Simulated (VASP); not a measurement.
**GeSe: single point with PBE+D3(BJ)**

System: GeSe, a slab with vacuum.

```
Ge Se
1.0
     3.96286    0.00000    0.00000
     0.00000    4.23349    0.00000
     0.00000    0.00000   22.70204
Ge Se
4 4
Direct
  0.75000 0.59896 0.20214
  0.25000 0.09896 0.30888
  0.50000 0.22396 0.48013
  0.00000 0.72396 0.58687
  0.25000 0.01749 0.19822
  0.75000 0.51749 0.31279
  0.00000 0.64249 0.47621
  0.50000 0.14249 0.59079
```

This cell differs from its parent crystal: layers slid over each other.

```
Program                : VASP 6.6.1
Task                   : single point
Functional             : PBE
Dispersion             : D3(BJ)
Potentials or basis    : VASP PAW PBE potentials, release 64 (Ge_d, Se)
Cutoff                 : 410 eV
k mesh                 : 7 × 6 × 1
Occupations            : gaussian, width 0.05 eV
Spin                   : no spin polarisation
Dipole correction      : yes
Further INCAR settings : ALGO = Normal; EDIFF = 1e-06; NBANDS = 50; NELMDL = -8
```

The largest force is 0.160 eV/Å. The band gap on the k mesh is 1.19 eV (least direct gap 1.46 eV) and the dispersion energy per atom is -0.275 eV.

Forces on the atoms (eV/Å):
```
Ge  -0.002 -0.010 -0.015
Ge   0.000 -0.020  0.159
Ge   0.007  0.011 -0.146
Ge   0.003 -0.018  0.006
Se  -0.011 -0.004 -0.020
Se  -0.014  0.014  0.071
Se   0.009  0.017 -0.059
Se   0.007  0.010  0.004
```

Levels at points of the mesh, in eV from the valence-band top:
| k point | band 38 | band 39 | band 40 | band 41 | band 42 | band 43 |
| --- | --- | --- | --- | --- | --- | --- |
| (0.00, 0.00, 0.00) | -1.70 | -0.82 | -0.48 | 1.34 | 2.39 | 2.90 |
| (0.00, 0.50, 0.00) | -0.35 | -0.32 | -0.27 | 1.59 | 1.66 | 1.70 |

Wall time 11 min on 1 thread of Oxide Virtual Turin-like Processor (shared host), peak memory 0.43 GiB.

Caveat: the cell differs from its parent crystal (layers slid over each other).
